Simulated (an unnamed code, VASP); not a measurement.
**One calculation of WSe2, two programs**

```xyz
6
Lattice="3.3210 0.0000 0.0000 -1.6605 2.8761 0.0000 0.0000 0.0000 15.0429" Properties=species:S:1:pos:R:3 pbc="T T T"
W     1.6605    0.9587   11.2822
W     0.0000    1.9174    3.7607
Se    0.0000    1.9174   12.9602
Se    1.6605    0.9587    5.4388
Se    0.0000    1.9174    9.6042
Se    1.6605    0.9587    2.0827
```

Alike in both runs: functional PBE; k mesh 12 × 12 × 2; occupations gaussian, width 0.02 eV; no spin polarisation.

The unnamed code relaxed the structure, and its values are those at the end. VASP's run is a single point on that final structure, the one shown.

```csv
,VASP,unnamed code
version,VASP 6.6.1,unnamed code
potentials or method,"VASP PAW PBE potentials, release 64 (W_sv, Se)","scalar-relativistic, plane waves, PAW"
plane-wave cutoff (eV),520,420
valence electrons in the cell,52,92
```

```tsv
	VASP	unnamed code	unnamed code less VASP
gap on the k mesh at the Fermi level (eV)	1.46	1.46	-0.001
least direct gap on the mesh (eV)	1.52	1.52	+0.003
pressure (GPa)	0.3	0.0	-0.25
rms of the force components (eV/Å)	0.021	0.001	-0.0207
```

With one functional, cell and mesh, what is left measures potentials, basis and numerics. VASP's potentials hold 52 valence electrons a cell and the unnamed code's 92, so a difference there can come from the potentials and not from the codes.

Spin-orbit coupling is off throughout.

Time and hardware:

|  | unnamed code | VASP |
| --- | --- | --- |
| wall time | 22 s | not given |
| run on | 1 thread | 1 core |
| processor | Intel Xeon 6975P-C (Granite Rapids) | Intel Xeon 8259CL |
| launch command | `dft run input.yaml --threads 1 --pin off --max-ram 2560MiB --backend cpu --events-out ev --progress --plain --runs-dir out` | `mpirun -np 1 vasp_std > vasp.out` |

Each time is that of a single run on a shared host, so it is rough. The unnamed code's time covers its whole relaxation, of 2 steps. The unnamed code was a development build. These times show the scale of the cost.
